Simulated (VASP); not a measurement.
Runs of VASP 6.6.1 on Al. The structure is that of space group Im-3m (No. 229), or close to it. The cells are those of the table. 

| task | level | potentials or basis | cell | cutoff (eV) | gap on the mesh (eV) | pressure (GPa) |
| --- | --- | --- | --- | --- | --- | --- |
| electric field gradients | r2SCAN | VASP PAW PBE potentials, release 64 (Al) | a = 2.802 Å, angles 109.5°, 1 atom | 520 | none | -3.5 |
| relaxation of cell and atoms | PBE | VASP PAW PBE potentials, release 64 (Al) | relaxed from a = 2.645 Å, angles 109.5°, 1 atom | 600 | none | 0.0 |
| electric field gradients | PBEsol | VASP PAW PBE potentials, release 64 (Al) | a = 2.802 Å, angles 109.5°, 1 atom | 520 | none | (a) |
| single point | PBE | VASP PAW PBE potentials, release 64 (Al) | a = 2.802 Å, angles 109.5°, 1 atom | 520 | none | 0.0 |
| single point | LDA | VASP PAW LDA potentials, release 64 (Al) | a = 2.802 Å, angles 109.5°, 1 atom | 520 | none | -2.9 |
| electric field gradients | LDA | VASP PAW LDA potentials, release 64 (Al) | a = 2.802 Å, angles 109.5°, 1 atom | 520 | none | -2.9 |
| electric field gradients | PBEsol | VASP PAW PBE potentials, release 64 (Al) | a = 2.839 Å, angles 109.5°, 1 atom | 520 | none | -3.9 |

Alike in all rows: no spin polarisation; k mesh 19 × 19 × 19; smearing fermi-dirac 0.05 eV.

**Question.** Estimate the missing entries.

**Answer.** (a) -1.4.

Caveats: the PAW data sets were made with another functional, which shifts forces and pressure a little (some runs).

A gap of «none» marks levels without a gap at the run's occupations.

Cost: 7 timed runs behind this took 12 to 78 s of wall time each (median 14 s), on one MPI rank of Intel Xeon Platinum 8488C (Sapphire Rapids). Of these: PBE single point, 14 s; LDA single point, 14 s; PBE cell relaxation, 24 s. Launch command: `mpirun -np 1 vasp_std > vasp.out`. This isn't a like-for-like benchmark. The hosts were shared with other jobs.
